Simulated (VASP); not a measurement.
# HfSi (zincblende type) (F-43m) in VASP: further runs

HfSi (zincblende type) is run at these levels: PBE; tasks: single point.

All numbers are computed with VASP 6.6.1; they aren't measurements. Logs are shortened: lines on timing, memory, paths and dates and some standing lists are left out, and cuts for length are marked.

## Step 1: The cell of the first run

Symmetry: F-43m, No. 216, cubic system. Conventional cell: a = 6.138 Å, b = 6.138 Å, c = 6.138 Å, α = 90.00°, β = 90.00°, γ = 90.00°. Within 3.5 Å of Hf (site symmetry -43m) lie 4 Si at 2.66 Å. Within 3.5 Å of Si (site symmetry -43m) lie 4 Hf at 2.66 Å.

## Step 2: Single point, PBE (28.90 Å³/atom)

The input, INCAR:

```
SYSTEM = HfSi
ALGO = Normal
EDIFF = 1E-6
ENCUT = 500
GGA = PE
GGA_COMPAT = .FALSE.
ISIF = 2
ISMEAR = -1
LASPH = .TRUE.
LCHARG = .FALSE.
LREAL = .FALSE.
LWAVE = .FALSE.
NBANDS = 14
NELM = 120
PREC = Accurate
SIGMA = 0.05
```

The input, KPOINTS:

```
k-points
0
G
  12 12 12
  0 0 0
```

The input, POSCAR:

```
HfSi
1.0
    0.0000000000      3.0687582266      3.0687582266
    3.0687582266      0.0000000000      3.0687582266
    3.0687582266      3.0687582266      0.0000000000
Hf Si
1 1
Direct
    0.0000000000      0.0000000000      0.0000000000
    0.2500000000      0.2500000000      0.2500000000
```

Potentials or basis: VASP PAW PBE potentials, release 64 (Hf_pv, Si).

Command:

```console
$ cat potpaw_PBE.64/Hf_pv/POTCAR potpaw_PBE.64/Si/POTCAR > POTCAR
$ mpirun -np 1 vasp_std > vasp.out
```

OUTCAR:

```text
SYSTEM = HfSi
   EDIFF = 1E-6
   ENCUT = 500
   GGA = PE
   ISIF = 2
   ISMEAR = -1
   LASPH = .TRUE.
   LREAL = .FALSE.
   NELM = 120
   PREC = Accurate

 ion  position               nearest neighbor table
   1  0.000  0.000  0.000-   2 2.66   2 2.66   2 2.66   2 2.66
   2  0.250  0.250  0.250-   1 2.66   1 2.66   1 2.66   1 2.66

  LATTYP: Found a face centered cubic cell.
 ALAT       =     6.1375164532

  Lattice vectors:

 A1 = (   0.0000000000,   3.0687582266,   3.0687582266)
 A2 = (   3.0687582266,   0.0000000000,   3.0687582266)
 A3 = (   3.0687582266,   3.0687582266,   0.0000000000)

Analysis of symmetry for initial positions (statically):
=====================================================================
 Subroutine PRICEL returns:
 Original cell was already a primitive cell.

 Routine SETGRP: Setting up the symmetry group for a
 face centered cubic supercell.

 Subroutine GETGRP returns: Found 24 space group operations
 (whereof 24 operations were pure point group operations)
 out of a pool of 48 trial point group operations.

The static configuration has the point symmetry T_d .

Analysis of symmetry for dynamics (positions and initial velocities):
=====================================================================
 Subroutine PRICEL returns:
 Original cell was already a primitive cell.

 Routine SETGRP: Setting up the symmetry group for a
 face centered cubic supercell.

 Subroutine GETGRP returns: Found 24 space group operations
 (whereof 24 operations were pure point group operations)
 out of a pool of 48 trial point group operations.

The dynamic configuration has the point symmetry T_d .

 Subroutine INISYM returns: Found 24 space group operations
 (whereof 24 operations are pure point group operations),
 and found     1 'primitive' translations

----------------------------------------------------------------------------------------

                                     Primitive cell

  volume of cell :      57.7987

  direct lattice vectors                    reciprocal lattice vectors
     0.000000000  3.068758227  3.068758227    -0.162932353  0.162932353  0.162932353
     3.068758227  0.000000000  3.068758227     0.162932353 -0.162932353  0.162932353
     3.068758227  3.068758227  0.000000000     0.162932353  0.162932353 -0.162932353

  length of vectors
     4.339879504  4.339879504  4.339879504     0.282207114  0.282207114  0.282207114

  position of ions in fractional coordinates (direct lattice)
     0.000000000  0.000000000  0.000000000
     0.250000000  0.250000000  0.250000000

  ion indices of the primitive-cell ions
   primitive index   ion index
                 1           1
                 2           2

----------------------------------------------------------------------------------------

 KPOINTS: k-points

Automatic generation of k-mesh.
 Grid dimensions read from file:
 generate k-points for:   12   12   12

 Generating k-lattice:

  Cartesian coordinates                     Fractional coordinates (reciprocal lattice)
    -0.013577696  0.013577696  0.013577696     0.083333333  0.000000000  0.000000000
     0.013577696 -0.013577696  0.013577696     0.000000000  0.083333333  0.000000000
     0.013577696  0.013577696 -0.013577696     0.000000000  0.000000000  0.083333333

  Length of vectors
     0.023517260  0.023517260  0.023517260

  Shift w.r.t. Gamma in fractional coordinates (k-lattice)
     0.000000000  0.000000000  0.000000000

 Subroutine IBZKPT returns following result:
 ===========================================

 Found     72 irreducible k-points:

 Following reciprocal coordinates:
            Coordinates               Weight
  0.000000  0.000000  0.000000      1.000000
  0.083333  0.000000  0.000000      8.000000
  0.166667  0.000000  0.000000      8.000000
  0.250000  0.000000  0.000000      8.000000
  0.333333  0.000000  0.000000      8.000000
  0.416667  0.000000  0.000000      8.000000
[... 16 lines left out ...]
  0.500000  0.166667  0.000000     24.000000
 -0.416667  0.166667  0.000000     24.000000
 [... further k-points ...]
   k-points           NKPTS =     72   k-points in BZ     NKDIM =     72   number of bands    NBANDS=     14
   number of dos      NEDOS =    301   number of ions     NIONS =      2
   total plane-waves  NPLWV =  32768
   dimension x,y,z NGX =    32 NGY =   32 NGZ =   32
   dimension x,y,z NGXF=    64 NGYF=   64 NGZF=   64
   ions per type =               1   1
   NGX,Y,Z   is equivalent  to a cutoff of  12.26, 12.26, 12.26 a.u.
   NGXF,Y,Z  is equivalent  to a cutoff of  24.52, 24.52, 24.52 a.u.
 SYSTEM =  HfSi
   PREC   = accura    normal or accurate (medium, high low for compatibility)
   ISTART =      0    job   : 0-new  1-cont  2-samecut
   ICHARG =      2    charge: 1-file 2-atom 10-const
   ISPIN  =      1    spin polarized calculation?
   LNONCOLLINEAR =      F non collinear calculations
   LSORBIT =      F    spin-orbit coupling
   LASPH  =      T    aspherical Exc in radial PAW
   ENCUT  =  500.0 eV  36.75 Ry    6.06 a.u.   7.91  7.91  7.91*2*pi/ulx,y,z
   NELM   =    120;   NELMIN=  2; NELMDL= -5     # of ELM steps
   EDIFF  = 0.1E-05   stopping-criterion for ELM
   LREAL  =      F    real-space projection
   EDIFFG = 0.1E-04   stopping-criterion for IOM
   NSW    =      0    number of steps for IOM
   IBRION =     -1    ionic relax: 0-MD 1-quasi-New 2-CG
   NFREE  =      0    steps in history (QN), initial steepest desc. (CG)
   ISIF   =      2    stress and relaxation
   ISYM   =      2    0-nonsym 1-usesym 2-fastsym
   POTIM  = 0.5000    time-step for ionic-motion
   TEBEG  =    0.0;   TEEND  =   0.0 temperature during run
   PSTRESS=    0.0 pullay stress
   NELECT =      14.0000    total number of electrons
   NUPDOWN=      -1.0000    fix difference up-down
   EMIN   =  10.00;   EMAX   =-10.00  energy-range for DOS
   EFERMI =   0.00;   METHOD = LEGACY
   ISMEAR =    -1;   SIGMA  =   0.05  broadening in eV -4-tet -1-fermi 0-gaus
   EFERMI_NEDOS =   21; number of points for ismear=-14 and -15
   IALGO  =     38    algorithm
   IMIX   =      4    mixing-type and parameters
     AMIX     =   0.40;   BMIX     =  1.00
     AMIX_MAG =   1.60;   BMIX_MAG =  1.00
  volume/ion in A,a.u.               =      28.90       195.02
  Fermi-wavevector in a.u.,A,eV,Ry     =   1.020496  1.928459 14.169284  1.041413
  Thomas-Fermi vector in A             =   2.154069
   LORBIT       =      0    0 simple, 1 ext, 2 COOP (PROOUT), +10 PAW based schemes
   GGA     = PE    functional components
   LHFCALC =     F    Hartree Fock is set to
   AEXX    =    0.0000 exact exchange contribution
   IVDW    =     0    specifies the selected vdW correction
   LEPSILON=     F    determine dielectric tensor
   LRPA    =     F    only Hartree local field effects (RPA)
 non-spin polarized calculation
  energy-cutoff  :      500.00
  volume of cell :       57.80
 maximum number of plane-waves:      1484
   NGX = 15   NGY = 15   NGZ = 15

 number of electron      14.0000003 magnetization

 Free energy of the ion-electron system (eV)
  ---------------------------------------------------
  ext. energy  EPLUGINS =         0.00000000
  ---------------------------------------------------
  free energy    TOTEN  =       -14.30876862 eV

  energy without entropy =      -14.30647208  energy(sigma->0) =      -14.30762035

 E-fermi :   2.5298     XC(G=0):  -8.9743

 val. band max:        2.4450392468   @ k =   0.5000   0.5000   0.0000
 cond. band min:       2.6204549150   @ k =   0.5000   0.5000   0.0000
 fundamental gap:      0.1754156682
 Fermi energy:         2.5298253767

 k-point     1 :       0.0000    0.0000    0.0000
  band No.  band energies     occupation
      1     -28.5768      2.00000
      2     -28.5768      2.00000
      3     -28.5768      2.00000
      4      -5.5000      2.00000
      5       1.2948      2.00000
      6       1.2948      2.00000
      7       1.2948      2.00000
      8       4.1353      0.00000
      9       4.1353      0.00000
     10       6.3253      0.00000
     11       9.1679      0.00000
     12       9.1679      0.00000
     13       9.1679      0.00000
     14      10.4072      0.00000

 k-point     2 :       0.0833    0.0000    0.0000
  band No.  band energies     occupation
      1     -28.5787      2.00000
      2     -28.5771      2.00000
      3     -28.5771      2.00000
      4      -5.4276      2.00000
      5       1.1635      2.00000
      6       1.3279      2.00000
      7       1.3279      2.00000
      8       4.1014      0.00000
      9       4.1014      0.00000
     10       6.5590      0.00000
     11       8.6578      0.00000
     12       9.1942      0.00000
     13       9.1943      0.00000
     14      10.2380      0.00000

 k-point     3 :       0.1667    0.0000    0.0000
  band No.  band energies     occupation
      1     -28.5839      2.00000
      2     -28.5780      2.00000
      3     -28.5780      2.00000
      4      -5.2200      2.00000
      5       0.8448      2.00000
      6       1.4131      2.00000
      7       1.4131      2.00000
      8       4.0428      0.00000
      9       4.0428      0.00000
     10       7.0759      0.00000
     11       7.6036      0.00000
     12       9.0234      0.00000
     13       9.0234      0.00000
     14       9.9324      0.00000
[... 324 lines left out ...]
 k-point    23 :       0.5000    0.1667    0.0000
  band No.  band energies     occupation
      1     -28.6024      2.00000
      2     -28.5853      2.00000
      3     -28.5829      2.00000
      4      -4.0233      2.00000
      5      -0.0478      2.00000
      6       1.3369      2.00000
      7       1.7980      2.00000
      8       3.7649      0.00000
      9       4.4025      0.00000
     10       4.6152      0.00000
     11       6.6685      0.00000
     12       7.0543      0.00000
     13       8.6115      0.00000
     14      11.2487      0.00000

 k-point    24 :      -0.4167    0.1667    0.0000
  band No.  band energies     occupation
      1     -28.6026      2.00000
      2     -28.5862      2.00000
      3     -28.5823      2.00000
      4      -3.9916      2.00000
      5      -0.0203      2.00000
      6       1.2469      2.00000
      7       1.8036      2.00000
      8       3.7746      0.00000
      9       4.3110      0.00000
     10       4.6961      0.00000
     11       6.6733      0.00000
     12       7.0533      0.00000
     13       8.5626      0.00000
     14      11.2164      0.00000

 [... further k-points ...]

------------------------ aborting loop because EDIFF is reached ----------------------------------------

  FORCE on cell =-STRESS in cart. coord.  units (eV):
  Direction    XX          YY          ZZ          XY          YZ          ZX
  --------------------------------------------------------------------------------------
  -------------------------------------------------------------------------------------
  Total       -0.9131156     -0.9131156     -0.9131156      0.0000000      0.0000000     -0.0000000
  in kB      -25.3115247    -25.3115247    -25.3115247      0.0000000      0.0000000     -0.0000000
  external PRESSURE =     -25.3115247 kB  Pullay stress =       0.0000000 kB

 VOLUME and BASIS-vectors are now :
 -----------------------------------------------------------------------------
  energy-cutoff  :      500.00
  volume of cell :       57.80
      direct lattice vectors                 reciprocal lattice vectors
     0.000000000  3.068758227  3.068758227    -0.162932353  0.162932353  0.162932353
     3.068758227  0.000000000  3.068758227     0.162932353 -0.162932353  0.162932353
     3.068758227  3.068758227  0.000000000     0.162932353  0.162932353 -0.162932353

 POSITION                                       TOTAL-FORCE (eV/Angst)
 -----------------------------------------------------------------------------------
      0.00000      0.00000      0.00000         0.000000      0.000000      0.000000
      1.53438      1.53438      1.53438        -0.000000     -0.000000     -0.000000
 -----------------------------------------------------------------------------------
    total drift:                                0.000000      0.000000      0.000000

  FREE ENERGIE OF THE ION-ELECTRON SYSTEM (eV)
  ---------------------------------------------------
  free  energy   TOTEN  =       -14.3087686167 eV

  energy  without entropy=      -14.3064720815  energy(sigma->0) =      -14.30762035
```

Run time: 21 s. Hardware: 1 thread of Intel Xeon (Emerald Rapids), shared host; peak memory 0.21 GiB.

What came out:

```yaml
Free_energy: -14.3088 eV
Pressure: -2.5 GPa
Band_gap_on_the_k_mesh: 0.18 eV
```

Caveat: spin-orbit coupling is left out, which moves the levels of the heavy elements.

## Step 3: Single point, PBE (27.23 Å³/atom)

This run uses another cell than the first one, of 27.23 Å³/atom.

The input, INCAR:

```
SYSTEM = HfSi
  PREC = Accurate
  ENCUT = 500
  EDIFF = 1E-6
  ISMEAR = -1
  SIGMA = 0.05
  LREAL = .FALSE.
  LASPH = .TRUE.
  NELM = 120
  ALGO = Normal
  ISIF = 2
  LWAVE = .FALSE.
  LCHARG = .FALSE.
  GGA = PE
  NBANDS = 14
  GGA_COMPAT = .FALSE.
```

The input, KPOINTS:

```
regular mesh
0
G
  12 12 12
  0 0 0
```

The input, POSCAR:

```
HfSi
1.0
    0.0000000000      3.0085709137      3.0085709137
    3.0085709137      0.0000000000      3.0085709137
    3.0085709137      3.0085709137      0.0000000000
Hf Si
1 1
Direct
    0.0000000000      0.0000000000      0.0000000000
    0.2500000000      0.2500000000      0.2500000000
```

Potentials or basis: VASP PAW PBE potentials, release 64 (Hf_pv, Si).

Command:

```console
$ cat potpaw_PBE.64/Hf_pv/POTCAR potpaw_PBE.64/Si/POTCAR > POTCAR
$ mpirun -np 1 vasp_std > vasp.out
```

Run time: 46 s. Hardware: 1 thread of Intel Xeon (Emerald Rapids), shared host; peak memory 0.2 GiB.

Results (log left out):

- Free energy: -14.3238 eV
- Pressure: 1.2 GPa
- Band gap on the k mesh: 0.06 eV

Levels at points of the mesh, in eV from the valence-band top:
```
           k point  band 5  band 6  band 7  band 8  band 9  band 10
(0.00, 0.00, 0.00)   -1.27   -1.27   -1.27    1.71    1.71     4.14
(0.50, 0.00, 0.00)   -2.77   -0.92   -0.92    1.89    2.20     2.20
(0.50, 0.50, 0.00)   -3.18    0.00    0.00    0.06    1.51     2.81
```

Caveat: spin-orbit coupling is left out, which moves the levels of the heavy elements.

## Step 4: Single point, PBE (26.68 Å³/atom)

This run uses another cell than the first one, of 26.68 Å³/atom.

The input, INCAR:

```
SYSTEM = HfSi
ALGO = Normal
EDIFF = 1E-6
ENCUT = 500
GGA = PE
GGA_COMPAT = .FALSE.
ISIF = 2
ISMEAR = -1
LASPH = .TRUE.
LCHARG = .FALSE.
LREAL = .FALSE.
LWAVE = .FALSE.
NBANDS = 14
NELM = 120
PREC = Accurate
SIGMA = 0.05
```

The input, KPOINTS:

```
k-points
0
G
  12 12 12
  0 0 0
```

The input, POSCAR:

```
HfSi
1.0
    0.0000000000      2.9879636168      2.9879636168
    2.9879636168      0.0000000000      2.9879636168
    2.9879636168      2.9879636168      0.0000000000
Hf Si
1 1
Direct
    0.0000000000      0.0000000000      0.0000000000
    0.2500000000      0.2500000000      0.2500000000
```

Potentials or basis: VASP PAW PBE potentials, release 64 (Hf_pv, Si).

Command:

```console
$ cat potpaw_PBE.64/Hf_pv/POTCAR potpaw_PBE.64/Si/POTCAR > POTCAR
$ mpirun -np 1 vasp_std > vasp.out
```

OUTCAR:

```text
SYSTEM = HfSi
   EDIFF = 1E-6
   ENCUT = 500
   GGA = PE
   ISIF = 2
   ISMEAR = -1
   LASPH = .TRUE.
   LREAL = .FALSE.
   NELM = 120
   PREC = Accurate

 ion  position               nearest neighbor table
   1  0.000  0.000  0.000-   2 2.59   2 2.59   2 2.59   2 2.59
   2  0.250  0.250  0.250-   1 2.59   1 2.59   1 2.59   1 2.59

  LATTYP: Found a face centered cubic cell.
 ALAT       =     5.9759272336

  Lattice vectors:

 A1 = (   0.0000000000,   2.9879636168,   2.9879636168)
[... 593 lines left out ...]
------------------------ aborting loop because EDIFF is reached ----------------------------------------

  FORCE on cell =-STRESS in cart. coord.  units (eV):
  Direction    XX          YY          ZZ          XY          YZ          ZX
  --------------------------------------------------------------------------------------
  -------------------------------------------------------------------------------------
  Total        0.8966390      0.8966390      0.8966390      0.0000000      0.0000000      0.0000000
  in kB       26.9260284     26.9260284     26.9260284      0.0000000      0.0000000      0.0000000
  external PRESSURE =      26.9260284 kB  Pullay stress =       0.0000000 kB

 VOLUME and BASIS-vectors are now :
 -----------------------------------------------------------------------------
  energy-cutoff  :      500.00
  volume of cell :       53.35
      direct lattice vectors                 reciprocal lattice vectors
     0.000000000  2.987963617  2.987963617    -0.167338048  0.167338048  0.167338048
     2.987963617  0.000000000  2.987963617     0.167338048 -0.167338048  0.167338048
     2.987963617  2.987963617  0.000000000     0.167338048  0.167338048 -0.167338048

 POSITION                                       TOTAL-FORCE (eV/Angst)
 -----------------------------------------------------------------------------------
      0.00000      0.00000      0.00000         0.000000      0.000000      0.000000
      1.49398      1.49398      1.49398        -0.000000     -0.000000     -0.000000
 -----------------------------------------------------------------------------------
    total drift:                                0.000000      0.000000      0.000000

  FREE ENERGIE OF THE ION-ELECTRON SYSTEM (eV)
  ---------------------------------------------------
  free  energy   TOTEN  =       -14.3101803686 eV

  energy  without entropy=      -14.3061825761  energy(sigma->0) =      -14.30818147
```

OSZICAR:

```text
N       E                     dE             d eps       ncg     rms          rms(c)
DAV:   1     0.263592146719E+02    0.26359E+02   -0.66843E+03  2016   0.832E+02
DAV:   2    -0.144860873906E+02   -0.40845E+02   -0.38149E+02  2648   0.171E+02
DAV:   3    -0.159322531129E+02   -0.14462E+01   -0.14381E+01  2652   0.232E+01
DAV:   4    -0.159494555361E+02   -0.17202E-01   -0.17199E-01  2492   0.325E+00
DAV:   5    -0.159497705762E+02   -0.31504E-03   -0.31503E-03  2722   0.408E-01    0.396E+01
DAV:   6    -0.143575364835E+02    0.15922E+01   -0.30244E+00  2268   0.853E+00    0.253E+01
DAV:   7    -0.143486327156E+02    0.89038E-02   -0.89192E-01  2652   0.495E+00    0.546E+00
DAV:   8    -0.143158102035E+02    0.32823E-01   -0.27263E-01  2202   0.255E+00    0.141E+00
DAV:   9    -0.143102064771E+02    0.56037E-02   -0.29584E-02  2244   0.997E-01    0.530E-01
DAV:  10    -0.143101688296E+02    0.37647E-04   -0.12693E-03  2514   0.211E-01    0.227E-01
DAV:  11    -0.143101918045E+02   -0.22975E-04   -0.74211E-05  2514   0.579E-02    0.187E-01
DAV:  12    -0.143101799898E+02    0.11815E-04   -0.36248E-05  2484   0.314E-02    0.130E-02
DAV:  13    -0.143101803686E+02   -0.37882E-06   -0.16698E-06  2294   0.881E-03
   1 F= -.14310180E+02 E0= -.14308181E+02  d E =-.399779E-02
```

Wall time 26 s (1 thread of Intel Xeon 8481C, shared host); peak memory 0.21 GiB.

What came out:

- Free energy: -14.3102 eV
- Pressure: 2.7 GPa
- Band gap on the k mesh: 0.02 eV

Levels at points of the mesh, in eV from the valence-band top:
| k point | band 3 | band 4 | band 5 | band 6 | band 7 | band 8 | band 9 | band 10 | band 11 | band 12 |
| --- | --- | --- | --- | --- | --- | --- | --- | --- | --- | --- |
| (0.00, 0.00, 0.00) | -30.84 | -8.29 | -1.32 | -1.32 | -1.32 | 1.71 | 1.71 | 4.23 | 6.94 | 6.94 |
| (0.50, 0.00, 0.00) | -30.85 | -6.79 | -2.82 | -0.96 | -0.96 | 1.92 | 2.22 | 2.22 | 4.66 | 4.66 |
| (0.50, 0.50, 0.00) | -30.86 | -6.17 | -3.25 | 0.00 | 0.00 | 0.02 | 1.54 | 2.85 | 3.07 | 3.07 |

Caveat: spin-orbit coupling is left out, which moves the levels of the heavy elements. A k mesh can miss the band edges.

## Step 5: Summary

| cell | gap on the mesh (eV) | pressure (GPa) |
| --- | --- | --- |
| a = 4.340 Å, angles 60.0°, 2 atoms | 0.18 | -2.5 |
| a = 4.255 Å, angles 60.0°, 2 atoms | 0.06 | 1.2 |
| a = 4.226 Å, angles 60.0°, 2 atoms | 0.02 | 2.7 |

Alike in all rows: task single point; level PBE; potentials or basis VASP PAW PBE potentials, release 64 (Hf_pv, Si); no spin polarisation; k mesh 12 × 12 × 12; cutoff (eV) 500; smearing fermi-dirac 0.05 eV.

Caveats: spin-orbit coupling is left out, which moves the levels of the heavy elements.

Absolute energies hang on the potentials; compare differences alone.
